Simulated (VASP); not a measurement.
# Sn3C5 (P321) in VASP: single point with PBE

Aim: the single point of Sn3C5 with PBE.

Program: VASP 6.6.1. These are calculated values, not measurements. Logs are shortened: lines on timing, memory, paths and dates and some standing lists are left out, and cuts for length are marked.

## Step 1: The cell of the first run

Symmetry: P321, No. 150, trigonal system. Conventional cell: a = 6.404 Å, b = 6.404 Å, c = 3.409 Å, α = 90.00°, β = 90.00°, γ = 120.00°. Within 2.8 Å of Sn (site symmetry 2) lie 6 C at 2.13 to 2.52 Å. C (site symmetry 2) has 2 C at 1.53 Å within 2.0 Å. C (site symmetry 3) has 3 Sn at 2.13 Å within 2.8 Å.

The cell was generated, and may not be a known phase.

## Step 2: Single point, PBE

INCAR reads:

```
PREC     = Accurate       # precision mode
ENCUT    = 600            # plane-wave cutoff, eV
EDIFF    = 1E-6           # SCF threshold, eV
ISMEAR   = 0              # smearing method
SIGMA    = 0.2            # smearing width, eV
LREAL    = False          # projectors in reciprocal space
LASPH    = True           # aspherical terms in the spheres
NELM     = 120            # most SCF steps
ALGO     = Normal         # electronic algorithm
ISIF     = 2              # what is computed and relaxed
LWAVE    = False          # write WAVECAR
LCHARG   = False          # write CHGCAR
GGA      = PE             # functional
NBANDS   = 41             # bands
GGA_COMPAT= False
```

KPOINTS reads:

```
Automatic mesh
0
Gamma
  3 3 4
```

POSCAR reads:

```
Sn3C5
1.0
    6.4043450345      0.0000000000      0.0000000000
   -3.2021725172      5.5463254944      0.0000000000
    0.0000000000      0.0000000000      3.4091222418
Sn C
3 5
Direct
    0.3336749940      0.0000000000      0.0000000000
    0.0000000000      0.3336749940      0.0000000000
    0.6663250060      0.6663250060      0.0000000000
    0.8616557988      0.0000000000      0.5000000000
    0.0000000000      0.8616557988      0.5000000000
    0.1383442012      0.1383442012      0.5000000000
    0.3333333333      0.6666666667      1.0022410256
    0.6666666667      0.3333333333     -0.0022410256
```

Potentials or basis: VASP PAW PBE potentials, release 64 (Sn_d, C).

Command:

```bash
$ cat potpaw_PBE.64/Sn_d/POTCAR potpaw_PBE.64/C/POTCAR > POTCAR
$ mpirun -np 1 vasp_std > vasp.out
```

OUTCAR:

```text
PREC = Accurate
   ENCUT = 600
   EDIFF = 1E-6
   ISMEAR = 0
   LREAL = False
   LASPH = True
   NELM = 120
   ISIF = 2
   GGA = PE

 ion  position               nearest neighbor table
   1  0.334  0.000  0.000-   7 2.13   8 2.13   6 2.52   6 2.52   5 2.52   5 2.52   3 3.70   2 3.70
                             3 3.70   2 3.70   2 3.70   3 3.70
   2  0.000  0.334  0.000-   8 2.13   7 2.13   4 2.52   4 2.52   6 2.52   6 2.52   1 3.70   3 3.70
                             1 3.70   3 3.70   3 3.70   1 3.70
   3  0.666  0.666  0.000-   8 2.13   7 2.13   4 2.52   4 2.52   5 2.52   5 2.52   1 3.70   1 3.70
                             2 3.70   2 3.70   2 3.70   1 3.70
   4  0.862  0.000  0.500-   5 1.53   6 1.53   2 2.52   2 2.52   3 2.52   3 2.52
   5  0.000  0.862  0.500-   6 1.53   4 1.53   3 2.52   3 2.52   1 2.52   1 2.52
   6  0.138  0.138  0.500-   5 1.53   4 1.53   2 2.52   2 2.52   1 2.52   1 2.52
   7  0.333  0.667  0.002-   1 2.13   2 2.13   3 2.13
   8  0.667  0.333  0.998-   2 2.13   1 2.13   3 2.13

  LATTYP: Found a hexagonal cell.
 ALAT       =     6.4043450345
 C/A-ratio  =     0.5323139561

  Lattice vectors:

 A1 = (   6.4043450345,   0.0000000000,   0.0000000000)
 A2 = (  -3.2021725172,   5.5463254944,   0.0000000000)
 A3 = (   0.0000000000,   0.0000000000,   3.4091222418)

Analysis of symmetry for initial positions (statically):
=====================================================================
 Subroutine PRICEL returns:
 Original cell was already a primitive cell.

 Routine SETGRP: Setting up the symmetry group for a
 hexagonal supercell.

 Subroutine GETGRP returns: Found  6 space group operations
 (whereof  6 operations were pure point group operations)
 out of a pool of 24 trial point group operations.

The static configuration has the point symmetry D_3 .

Analysis of symmetry for dynamics (positions and initial velocities):
=====================================================================
 Subroutine PRICEL returns:
 Original cell was already a primitive cell.

 Routine SETGRP: Setting up the symmetry group for a
 hexagonal supercell.

 Subroutine GETGRP returns: Found  6 space group operations
 (whereof  6 operations were pure point group operations)
 out of a pool of 24 trial point group operations.

The dynamic configuration has the point symmetry D_3 .

[... 98 lines left out ...]
   NSW    =      0    number of steps for IOM
   IBRION =     -1    ionic relax: 0-MD 1-quasi-New 2-CG
   NFREE  =      0    steps in history (QN), initial steepest desc. (CG)
   ISIF   =      2    stress and relaxation
   ISYM   =      2    0-nonsym 1-usesym 2-fastsym
   POTIM  = 0.5000    time-step for ionic-motion
   TEBEG  =    0.0;   TEEND  =   0.0 temperature during run
   PSTRESS=    0.0 pullay stress
   NELECT =      62.0000    total number of electrons
   NUPDOWN=      -1.0000    fix difference up-down
   EMIN   =  10.00;   EMAX   =-10.00  energy-range for DOS
   EFERMI =   0.00;   METHOD = LEGACY
   ISMEAR =     0;   SIGMA  =   0.20  broadening in eV -4-tet -1-fermi 0-gaus
   EFERMI_NEDOS =   21; number of points for ismear=-14 and -15
   IALGO  =     38    algorithm
   IMIX   =      4    mixing-type and parameters
     AMIX     =   0.40;   BMIX     =  1.00
     AMIX_MAG =   1.60;   BMIX_MAG =  1.00
  volume/ion in A,a.u.               =      15.14       102.15
  Fermi-wavevector in a.u.,A,eV,Ry     =   1.309678  2.474932 23.337479  1.715256
  Thomas-Fermi vector in A             =   2.440260
   LORBIT       =      0    0 simple, 1 ext, 2 COOP (PROOUT), +10 PAW based schemes
   GGA     = PE    functional components
   LHFCALC =     F    Hartree Fock is set to
   AEXX    =    0.0000 exact exchange contribution
   IVDW    =     0    specifies the selected vdW correction
   LEPSILON=     F    determine dielectric tensor
   LRPA    =     F    only Hartree local field effects (RPA)
 non-spin polarized calculation
 Gauss-broadening in eV      SIGMA  =   0.20
  energy-cutoff  :      600.00
  volume of cell :      121.09
 maximum number of plane-waves:      4068
 NGX is ok and might be reduce to    54

 number of electron      61.9999997 magnetization

 Free energy of the ion-electron system (eV)
  ---------------------------------------------------
  ext. energy  EPLUGINS =         0.00000000
  ---------------------------------------------------
  free energy    TOTEN  =       -43.74709076 eV

  energy without entropy =      -43.67566450  energy(sigma->0) =      -43.71137763

 E-fermi :   6.7596     XC(G=0): -10.5775

 val. band max:        6.6911942556   @ k =   0.3333   0.0000   0.0000
 cond. band min:       6.7675445156   @ k =   0.0000   0.0000   0.2500
 fundamental gap:      0.0763502600
 Fermi energy:         6.7595962930

 k-point     1 :       0.0000    0.0000    0.0000
  band No.  band energies     occupation
      1     -14.9280      2.00000
      2     -14.8704      2.00000
      3     -14.8704      2.00000
      4     -14.7657      2.00000
      5     -14.7424      2.00000
      6     -14.7424      2.00000
[... 429 lines left out ...]
     40      13.8175      0.00000
     41      14.1174      0.00000

------------------------ aborting loop because EDIFF is reached ----------------------------------------

  FORCE on cell =-STRESS in cart. coord.  units (eV):
  Direction    XX          YY          ZZ          XY          YZ          ZX
  --------------------------------------------------------------------------------------
  -------------------------------------------------------------------------------------
  Total       -0.1261573     -0.1261573     -0.6582134     -0.0000000      0.0000000     -0.0000000
  in kB       -1.6691690     -1.6691690     -8.7087265     -0.0000000      0.0000000     -0.0000000
  external PRESSURE =      -4.0156881 kB  Pullay stress =       0.0000000 kB

 VOLUME and BASIS-vectors are now :
 -----------------------------------------------------------------------------
  energy-cutoff  :      600.00
  volume of cell :      121.09
      direct lattice vectors                 reciprocal lattice vectors
     6.404345035  0.000000000  0.000000000     0.156143992  0.090149776  0.000000000
    -3.202172517  5.546325494  0.000000000     0.000000000  0.180299552  0.000000000
     0.000000000  0.000000000  3.409122242     0.000000000  0.000000000  0.293330637

 POSITION                                       TOTAL-FORCE (eV/Angst)
 -----------------------------------------------------------------------------------
      2.13697      0.00000      0.00000         0.029071      0.000000      0.000000
     -1.06848      1.85067      0.00000        -0.014536      0.025176      0.000000
      2.13369      3.69566      0.00000        -0.014536     -0.025176      0.000000
      5.51834      0.00000      1.70456        -0.139822      0.000000      0.000000
     -2.75917      4.77902      1.70456         0.069911     -0.121090      0.000000
      0.44300      0.76730      1.70456         0.069911      0.121090      0.000000
     -0.00000      3.69755      0.00764         0.000000      0.000000     -0.000725
      3.20217      1.84878      3.40148         0.000000     -0.000000      0.000725
 -----------------------------------------------------------------------------------
    total drift:                                0.000001      0.000002     -0.000000

  FREE ENERGIE OF THE ION-ELECTRON SYSTEM (eV)
  ---------------------------------------------------
  free  energy   TOTEN  =       -43.7470907629 eV

  energy  without entropy=      -43.6756644988  energy(sigma->0) =      -43.71137763
```

OSZICAR:

```text
N       E                     dE             d eps       ncg     rms          rms(c)
DAV:   1     0.691364312463E+03    0.69136E+03   -0.31688E+04   892   0.239E+03
DAV:   2     0.716452690677E+02   -0.61972E+03   -0.59215E+03   820   0.645E+02
DAV:   3    -0.406563720238E+02   -0.11230E+03   -0.10795E+03   955   0.209E+02
DAV:   4    -0.488929643723E+02   -0.82366E+01   -0.81054E+01   981   0.575E+01
DAV:   5    -0.492641385595E+02   -0.37117E+00   -0.37039E+00  1008   0.119E+01    0.122E+01
DAV:   6    -0.438392053346E+02    0.54249E+01   -0.15778E+01  1229   0.310E+01    0.496E+00
DAV:   7    -0.437769952990E+02    0.62210E-01   -0.20669E+00  1080   0.735E+00    0.284E+00
DAV:   8    -0.437545583880E+02    0.22437E-01   -0.31580E-01   996   0.319E+00    0.166E+00
DAV:   9    -0.437476963397E+02    0.68620E-02   -0.62817E-02  1063   0.160E+00    0.292E-01
DAV:  10    -0.437467985463E+02    0.89779E-03   -0.99480E-03  1150   0.767E-01    0.117E-01
DAV:  11    -0.437470040099E+02   -0.20546E-03   -0.23368E-03  1110   0.262E-01    0.633E-02
DAV:  12    -0.437470777395E+02   -0.73730E-04   -0.32353E-04  1031   0.994E-02    0.243E-02
DAV:  13    -0.437470913161E+02   -0.13577E-04   -0.44492E-05  1116   0.452E-02    0.992E-03
DAV:  14    -0.437470907629E+02    0.55312E-06   -0.36116E-06   895   0.114E-02
   1 F= -.43747091E+02 E0= -.43711378E+02  d E =-.714263E-01
```

stdout:

```text
POSCAR found type information on POSCAR SnC
 POSCAR found :  2 types and       8 ions
 scaLAPACK will be used
 LDA part: xc-table for (Slater+PW92), standard interpolation
 POSCAR, INCAR and KPOINTS ok, starting setup
 FFT: planning ... GRIDC
 FFT: planning ... GRID_SOFT
 FFT: planning ... GRID
 WAVECAR not read
 entering main loop
```

Run time: 65 s. Hardware: 1 thread of Intel Xeon 8481C, shared host; peak memory 0.28 GiB.

What came out:

```yaml
Free_energy: -43.7471 eV
Pressure: -0.4 GPa
Largest_force: 0.140 eV/Å
Band_gap_on_the_k_mesh: zero (bands 31 and 32 overlap by 2.92 eV)
```

Forces on the atoms (eV/Å):
```
Sn   0.029  0.000  0.000
Sn  -0.015  0.025  0.000
Sn  -0.015 -0.025  0.000
C   -0.140  0.000  0.000
C    0.070 -0.121  0.000
C    0.070  0.121  0.000
C    0.000  0.000 -0.001
C    0.000  0.000  0.001
```

Caveat: the k points lie up to 0.46 Å⁻¹ apart, too coarse for converged energies and pressures of a metal; spin-orbit coupling is left out, which moves the levels of the heavy elements.

The gap in the log of VASP goes by the Fermi energy; the results here count the filled bands.